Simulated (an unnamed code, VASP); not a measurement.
Ti3Al5 in VASP and in the unnamed code

```
Ti Al
1.0
     3.88330    0.00000    0.00000
     0.00000    3.88330    0.00000
     0.00000    0.00000    8.29688
Ti Al
3 5
Direct
  0.98877 0.98877 0.50000
  0.47382 0.47382 0.00000
  0.51703 0.51703 0.50000
  0.96834 0.52585 0.25235
  0.96834 0.52585 0.74765
  0.52585 0.96834 0.25235
  0.52585 0.96834 0.74765
  0.04780 0.04780 0.00000
```

Change from the starting cell: mode 18 (316.1 1/cm) frozen in, largest displacement +0.263 Å.

Alike in both runs: task single point; functional PBEsol; k mesh 10 × 10 × 6; occupations gaussian, width 0.15 eV; no spin polarisation.

```csv
,VASP,unnamed code
version,VASP 6.6.1,unnamed code
potentials or method,"VASP PAW PBE potentials, release 64 (Ti_sv, Al)","scalar-relativistic, plane waves, PAW"
plane-wave cutoff (eV),500,420
valence electrons in the cell,51,51
```

The unnamed code gave:

| Quantity | Value |
| --- | --- |
| gap on the k mesh at the Fermi level (eV) | none |
| pressure (GPa) | 3.8 |
| traceless stress, the component that is largest in VASP (GPa) | -3.26 |
| rms of the force components (eV/Å) | 1.292 |

Task: Which values does VASP return?

Result: gap on the k mesh at the Fermi level (eV): none; pressure (GPa): 3.9; traceless stress, the component that is largest in VASP (GPa): -3.27; rms of the force components (eV/Å): 1.296.

VASP's potentials were made for PBE, not for PBEsol. Atom by atom the forces differ by 0.004 eV/Å (rms over components). A gap of «none» marks a metal or a gap that the smearing closes. The functional is the same, so the differences come from potentials, cutoffs and numerics.

Time and hardware:

|  | VASP | unnamed code |
| --- | --- | --- |
| wall time | not given | 25 s |
| run on | 1 core | 2 threads |
| processor | virtual AMD Turin | Intel Xeon Platinum 8375C (Ice Lake) |
| launch command | `mpirun -np 1 vasp_std > vasp.out` | `dft run input.yaml --threads 2 --pin off --max-ram 5120MiB --backend cpu --events-out ev --progress --plain --runs-dir out` |

Each run was timed once on a host shared with other jobs, which can slow it. A run may also have computed things that aren't shown. The unnamed code was a development build.
